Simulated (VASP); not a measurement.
ZnS: single point with PBEsol

ZnS:

```
Zn S
1.0
     3.80731    0.00000    0.00000
    -1.90365    3.29722    0.00000
     0.00000    0.00000    6.24834
Zn S
2 2
Direct
  0.33333 0.66667 0.00540
  0.66667 0.33333 0.50540
  0.33333 0.66667 0.37960
  0.66667 0.33333 0.87960
```

```
Program             : VASP 6.6.1
Task                : single point
Functional          : PBEsol
Potentials or basis : VASP PAW PBE potentials, release 64 (Zn, S)
Cutoff              : 500 eV
k mesh              : 8 × 8 × 4
Occupations         : gaussian, width 0.05 eV
Spin                : no spin polarisation
```

* Pressure: -1.3 GPa
* Largest force: 0.003 eV/Å
* Band gap on the k mesh: 2.07 eV

Forces in eV/Å, atoms in the order of the input:
```
Zn   0.000  0.000 -0.003
Zn   0.000  0.000 -0.003
S    0.000  0.000  0.003
S    0.000  0.000  0.003
```

Levels at points of the mesh, in eV from the valence-band top:
| k point | band 14 | band 15 | band 16 | band 17 | band 18 | band 19 | band 20 | band 21 | band 22 | band 23 |
| --- | --- | --- | --- | --- | --- | --- | --- | --- | --- | --- |
| (0.00, 0.00, 0.00) | -0.91 | -0.91 | -0.09 | 0.00 | 0.00 | 2.07 | 2.99 | 6.22 | 6.22 | 6.48 |
| (0.50, 0.00, 0.00) | -4.18 | -3.34 | -2.27 | -1.73 | -0.90 | 3.53 | 4.16 | 4.98 | 6.82 | 7.32 |
| (0.00, 0.00, 0.50) | -2.92 | -0.48 | -0.48 | -0.48 | -0.48 | 3.45 | 3.45 | 6.68 | 6.68 | 6.68 |
| (0.50, 0.00, 0.50) | -4.93 | -1.66 | -1.66 | -1.64 | -1.64 | 3.41 | 3.41 | 5.11 | 5.11 | 8.74 |

It took 88 s on 1 thread of Intel Xeon 8259CL, with other jobs on the host, peak memory 0.21 GiB.

Caveat: the PAW data sets were made with another functional, which shifts forces and pressure a little. PBEsol gaps usually lie below the measured ones, often by a third to a half.
